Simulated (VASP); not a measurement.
# Ru (P6_3/mmc) in VASP: a series of runs

The runs below take Ru through elastic constants, with LDA.

Everything below comes from runs of VASP 6.6.1. Logs are shortened: lines on timing, memory, paths and dates and some standing lists are left out, and cuts for length are marked.

### Step 1. The cell of the first run

The structure is hexagonal, space group P6_3/mmc (No. 194). Conventional cell: a = 2.652 Å, b = 2.652 Å, c = 4.190 Å, α = 90.00°, β = 90.00°, γ = 120.00°. Within 3.4 Å of Ru (site symmetry -6m2) lie 12 Ru at 2.59 to 2.65 Å.

### Step 2. Elastic constants, LDA

The input, INCAR:

```
PREC = Accurate ; ENCUT = 500
EDIFF = 1E-8 ; ISMEAR = -1
SIGMA = 0.1 ; LREAL = False
LASPH = True ; NELM = 120
ALGO = Normal ; ISIF = 3
LWAVE = False ; LCHARG = True
NBANDS = 21 ; IBRION = 6
NFREE = 2 ; POTIM = 0.015
NSW = 1 ; GGA_COMPAT = False
KPAR = 4
```

The input, KPOINTS:

```
regular mesh
0
Gamma
  20 20 12
```

The input, POSCAR:

```
Ru
1.0
    2.6521121181      0.0000000000      0.0000000000
   -1.3260560591      2.2967964680      0.0000000000
    0.0000000000      0.0000000000      4.1896030487
Ru
2
Direct
    0.3333333333      0.6666666667      0.2500000000
    0.6666666667      0.3333333333      0.7500000000
```

Potentials or basis: VASP PAW LDA potentials, release 64 (Ru_pv).

The run is started by

```console
> cat potpaw_LDA.64/Ru_pv/POTCAR > POTCAR
> mpirun -np 4 vasp_std > vasp.out
```

OUTCAR:

```text
PREC = Accurate
   ENCUT = 500
   EDIFF = 1E-8
   ISMEAR = -1
   LREAL = False
   LASPH = True
   NELM = 120
   ISIF = 3
   IBRION = 6
   NFREE = 2
   POTIM = 0.015
   NSW = 1

 ion  position               nearest neighbor table
   1  0.333  0.667  0.250-   2 2.59   2 2.59   2 2.59   2 2.59   2 2.59   2 2.59
   2  0.667  0.333  0.750-   1 2.59   1 2.59   1 2.59   1 2.59   1 2.59   1 2.59

  LATTYP: Found a hexagonal cell.
 ALAT       =     2.6521121181
 C/A-ratio  =     1.5797232025

  Lattice vectors:

 A1 = (   2.6521121181,   0.0000000000,   0.0000000000)
 A2 = (  -1.3260560591,   2.2967964680,   0.0000000000)
 A3 = (   0.0000000000,   0.0000000000,   4.1896030487)

Analysis of symmetry for initial positions (statically):
=====================================================================
 Subroutine PRICEL returns:
 Original cell was already a primitive cell.

 Routine SETGRP: Setting up the symmetry group for a
 hexagonal supercell.

 Subroutine GETGRP returns: Found 24 space group operations
 (whereof 12 operations were pure point group operations)
 out of a pool of 24 trial point group operations.

The static configuration has the point symmetry D_3d.
 The point group associated with its full space group is D_6h.

Analysis of symmetry for dynamics (positions and initial velocities):
=====================================================================
 Subroutine PRICEL returns:
 Original cell was already a primitive cell.

 Routine SETGRP: Setting up the symmetry group for a
 hexagonal supercell.

 Subroutine GETGRP returns: Found 24 space group operations
 (whereof 12 operations were pure point group operations)
 out of a pool of 24 trial point group operations.

The dynamic configuration has the point symmetry D_3d.
 The point group associated with its full space group is D_6h.

 Subroutine INISYM returns: Found 24 space group operations
 (whereof 12 operations are pure point group operations),
 and found     1 'primitive' translations

----------------------------------------------------------------------------------------

                                     Primitive cell

  volume of cell :      25.5204

  direct lattice vectors                    reciprocal lattice vectors
     2.652112118  0.000000000  0.000000000     0.377057966  0.217694518  0.000000000
    -1.326056059  2.296796468  0.000000000     0.000000000  0.435389036  0.000000000
     0.000000000  0.000000000  4.189603049     0.000000000  0.000000000  0.238686097

  length of vectors
     2.652112118  2.652112118  4.189603049     0.435389036  0.435389036  0.238686097

  position of ions in fractional coordinates (direct lattice)
     0.333333333  0.666666667  0.250000000
     0.666666667  0.333333333  0.750000000

  ion indices of the primitive-cell ions
   primitive index   ion index
                 1           1
                 2           2

----------------------------------------------------------------------------------------

 KPOINTS: regular mesh

Automatic generation of k-mesh.
 Grid dimensions read from file:
 generate k-points for:   20   20   12

 Generating k-lattice:

  Cartesian coordinates                     Fractional coordinates (reciprocal lattice)
     0.018852898  0.010884726  0.000000000     0.050000000  0.000000000  0.000000000
[... 113 lines left out ...]
  Direction    XX          YY          ZZ          XY          YZ          ZX
  --------------------------------------------------------------------------------------
  -------------------------------------------------------------------------------------
  Total        1.7753775      1.7753775      1.7962920     -0.0000000      0.0000000      0.0000000
  in kB      111.4587112    111.4587112    112.7717333     -0.0000000      0.0000000      0.0000000
  external PRESSURE =     111.8963852 kB  Pullay stress =       0.0000000 kB
[... 89 lines left out ...]
  FREE ENERGIE OF THE ION-ELECTRON SYSTEM (eV)
  ---------------------------------------------------
  free  energy   TOTEN  =       -21.3503106437 eV

  energy  without entropy=      -21.3019339339  energy(sigma->0) =      -21.32612229

[... ionic steps 4 to 14 ...]

--------------------------------------- Ionic step       15  -------------------------------------------

 number of electron      27.9999993 magnetization

------------------------ aborting loop because EDIFF is reached ----------------------------------------
[... 67 lines left out ...]
--------------------------------------- Ionic step       17  -------------------------------------------

 number of electron      27.9999994 magnetization

 Free energy of the ion-electron system (eV)
  ---------------------------------------------------
  ext. energy  EPLUGINS =         0.00000000
  ---------------------------------------------------
  free energy    TOTEN  =       -21.38917381 eV

  energy without entropy =      -21.34026537  energy(sigma->0) =      -21.36471959

 E-fermi :  13.9002     XC(G=0): -14.7643

 val. band max:       13.8999603012   @ k =   0.3000   0.0500   0.1667
 cond. band min:      13.9020785622   @ k =   0.4000   0.0500   0.3333
 fundamental gap:      0.0021182611
 Fermi energy:        13.9001961309

 k-point     1 :       0.0000    0.0000    0.0000
  band No.  band energies     occupation
      1     -29.8523      2.00000
      2     -28.6901      2.00000
      3     -28.6901      2.00000
      4     -28.4788      2.00000
      5     -28.4788      2.00000
      6     -28.4235      2.00000
[... 565 lines left out ...]
     20      23.7885      0.00000
     21      24.4752      0.00000

 [... further k-points ...]

------------------------ aborting loop because EDIFF is reached ----------------------------------------

  FORCE on cell =-STRESS in cart. coord.  units (eV):
  Direction    XX          YY          ZZ          XY          YZ          ZX
  --------------------------------------------------------------------------------------
  -------------------------------------------------------------------------------------
  Total        1.7788834      1.7788834      1.8123597     -0.0000000      0.0000000      0.0000000
  in kB      111.6788173    111.6788173    113.7804691     -0.0000000      0.0000000      0.0000000
  external PRESSURE =     112.3793679 kB  Pullay stress =       0.0000000 kB
[... 17 lines left out ...]
  FREE ENERGIE OF THE ION-ELECTRON SYSTEM (eV)
  ---------------------------------------------------
  free  energy   TOTEN  =       -21.3891738147 eV

  energy  without entropy=      -21.3402653715  energy(sigma->0) =      -21.36471959

 INTERNAL STRAIN TENSORS FROM STRAINED CELLS
 ============================================

 INTERNAL STRAIN TENSOR FOR ION    1 for displacements in x,y,z  (eV/Angst):
          X           Y           Z          XY          YZ          ZX
  --------------------------------------------------------------------------------
  x     0.00000    -0.00000     0.00000    -3.35430     0.00000    -0.00000
  y    -3.36561     3.36056    -0.00000     0.00023    -0.00008     0.00013
  z     0.00000     0.00000     0.00000     0.00000    -0.00133     0.00000

 INTERNAL STRAIN TENSORS FROM DISPLACED ATOMS
 ============================================

 INTERNAL STRAIN TENSOR FOR ION    1 for displacements in x,y,z  (eV/Angst):
          X           Y           Z          XY          YZ          ZX
  --------------------------------------------------------------------------------
  x     0.00000    -0.00000     0.00000    -3.35792     0.00000     0.00000
  y    -3.35792     3.35792    -0.00000    -0.00000     0.00000     0.00000
  z    -0.00000     0.00000     0.00000     0.00000     0.00000     0.00000

 INTERNAL STRAIN TENSOR FOR ION    2 for displacements in x,y,z  (eV/Angst):
          X           Y           Z          XY          YZ          ZX
  --------------------------------------------------------------------------------
  x    -0.00000     0.00000     0.00000     3.35792     0.00000     0.00000
  y     3.35792    -3.35792     0.00000     0.00000     0.00000     0.00000
  z     0.00000    -0.00000    -0.00000     0.00000     0.00000    -0.00000

 Eigenvectors and eigenvalues of the dynamical matrix
 ----------------------------------------------------

   1 f  =    8.807407 THz    55.338569 2PiTHz  293.783468 cm-1    36.424491 meV
             X         Y         Z           dx          dy          dz
     -0.000000  1.531198  1.047401    -0.000000    0.000000    0.707107
      1.326056  0.765599  3.142202     0.000000    0.000000   -0.707107
[... 11 lines left out ...]
   4 f  =    0.000000 THz     0.000001 2PiTHz    0.000005 cm-1     0.000001 meV
             X         Y         Z           dx          dy          dz
     -0.000000  1.531198  1.047401    -0.008792   -0.115892    0.697490
      1.326056  0.765599  3.142202    -0.008792   -0.115892    0.697490

   5 f/i=    0.000000 THz     0.000000 2PiTHz    0.000001 cm-1     0.000000 meV
             X         Y         Z           dx          dy          dz
     -0.000000  1.531198  1.047401     0.691078    0.146027    0.032974
      1.326056  0.765599  3.142202     0.691078    0.146027    0.032974

   6 f/i=    0.000000 THz     0.000001 2PiTHz    0.000003 cm-1     0.000000 meV
             X         Y         Z           dx          dy          dz
     -0.000000  1.531198  1.047401    -0.149445    0.682089    0.111449
      1.326056  0.765599  3.142202    -0.149445    0.682089    0.111449

--------------------------------------------------------------------------------------------------------

 ELASTIC MODULI CONTR FROM IONIC RELAXATION (kBar)
 Direction    XX          YY          ZZ          XY          YZ          ZX
 --------------------------------------------------------------------------------
 XX         -81.9232     81.9232     -0.0000      0.0000      0.0000      0.0000
 YY          81.9232    -81.9232      0.0000      0.0000      0.0000     -0.0000
 ZZ          -0.0000      0.0000     -0.0000     -0.0000      0.0000     -0.0000
 XY           0.0000      0.0000     -0.0000    -81.9232      0.0000     -0.0000
 YZ           0.0000      0.0000      0.0000      0.0000      0.0000      0.0000
 ZX           0.0000     -0.0000     -0.0000     -0.0000      0.0000     -0.0000
 --------------------------------------------------------------------------------

 TOTAL ELASTIC MODULI (kBar)
 Direction    XX          YY          ZZ          XY          YZ          ZX
 --------------------------------------------------------------------------------
 XX        7286.8302   2449.6029   2275.5524     -0.0000     -0.0000     -0.0000
 YY        2449.6029   7286.8303   2275.5524     -0.0000      0.0000     -0.0000
 ZZ        2275.5524   2275.5524   8189.8647     -0.0000     -0.0000     -0.0000
 XY          -0.0000     -0.0000     -0.0000   2418.6137      0.0000     -0.0000
 YZ           0.0000     -0.0000     -0.0000     -0.0000   2326.6011     -0.0000
 ZX           0.0000     -0.0000     -0.0000     -0.0000     -0.0000   2326.6010
 --------------------------------------------------------------------------------
```

Wall time 11 min (4 MPI ranks of AMD EPYC 9R45 (Zen 5), shared host); peak memory 0.97 GiB.

What came out:

```
Voigt bulk modulus            : 420 GPa
Highest phonon frequency at Γ : 294 cm⁻¹
```

Phonon frequencies in cm⁻¹ (negative: imaginary):
| q point | frequencies |
| --- | --- |
| (0.000, 0.000, 0.000) | 0 0 0 216 216 294 |

Elastic tensor in Voigt notation (GPa, in the Cartesian axes of the cell as first typed):
```
740 256 239   0   0   0
256 740 239   0   0   0
239 239 830   0   0   0
  0   0   0 233   0   0
  0   0   0   0 233   0
  0   0   0   0   0 242
```

Clamped-ion elastic tensor (GPa):
```
748 248 239   0   0   0
248 748 239   0   0   0
239 239 830   0   0   0
  0   0   0 233   0   0
  0   0   0   0 233   0
  0   0   0   0   0 250
```

On the elastic constants: the cell is under a pressure of 11.2 GPa, the mean of the first three numbers on OUTCAR's first "in kB" line. With IBRION = 6, VASP's tables follow a convention in which the nine constants of the upper-left block (C11, C12, …, C33) lack the cell's pressure, while stability, moduli and sound speeds follow from the slopes of stress against strain, which include it. So 11.2 GPa was added to those nine, and the others, such as C44, are unchanged. That makes C11 740 GPa in place of 729, and the Voigt bulk modulus 420 GPa in place of 408. The table in the OUTCAR excerpt is as VASP printed it.

Caveat: the cell is under stress, which shifts elastic constants.

### Step 3. Elastic constants, LDA

This run uses another cell than the first one, of 12.61 Å³/atom.

The input, INCAR:

```
SYSTEM = Ru
PREC = Accurate ; ENCUT = 500
EDIFF = 1E-8 ; ISMEAR = -1
SIGMA = 0.1 ; LREAL = .False.
LASPH = .True. ; NELM = 120
ALGO = Normal ; ISIF = 3
LWAVE = .False. ; LCHARG = .False.
NBANDS = 21 ; IBRION = 6
NFREE = 2 ; POTIM = 0.015
NSW = 1 ; GGA_COMPAT = .False.
```

The input, KPOINTS:

```
regular mesh
0
Gamma
  20 20 12
  0 0 0
```

The input, POSCAR:

```
Ru
1.0
    2.6413352827      0.0000000000      0.0000000000
   -1.3206676414      2.2874634547      0.0000000000
    0.0000000000      0.0000000000      4.1746015942
Ru
2
Direct
    0.3333333333      0.6666666667      0.2500000000
    0.6666666667      0.3333333333      0.7500000000
```

Potentials or basis: VASP PAW LDA potentials, release 64 (Ru_pv).

The run is started by

```console
> cat potpaw_LDA.64/Ru_pv/POTCAR > POTCAR
> mpirun -np 1 vasp_std > vasp.out
```

Wall time 89 min (1 thread of Oxide Virtual Turin-like, shared host); peak memory 0.98 GiB.

It converged, with:

```yaml
Voigt_bulk_modulus: 443 GPa
Highest_phonon_frequency_at_Γ: 303 cm⁻¹
```

Phonon frequencies in cm⁻¹ (negative: imaginary):
| q point | frequencies |
| --- | --- |
| (0.000, 0.000, 0.000) | 0 0 0 219 219 303 |

Elastic tensor in Voigt notation (GPa, in the Cartesian axes of the cell as first typed):
```
776 274 254   0   0   0
274 776 254   0   0   0
254 254 870   0   0   0
  0   0   0 241   0   0
  0   0   0   0 241   0
  0   0   0   0   0 251
```

Clamped-ion elastic tensor (GPa):
```
785 265 254   0   0   0
265 785 254   0   0   0
254 254 870   0   0   0
  0   0   0 241   0   0
  0   0   0   0 241   0
  0   0   0   0   0 260
```

On the elastic constants: here the cell is under a pressure of 16.2 GPa, so 16.2 GPa was added to the nine constants of the upper-left block (C11, C12, …, C33). That makes C11 776 GPa in place of 760, and the Voigt bulk modulus 443 GPa in place of 427.

Caveat: the cell is under stress, which shifts elastic constants.
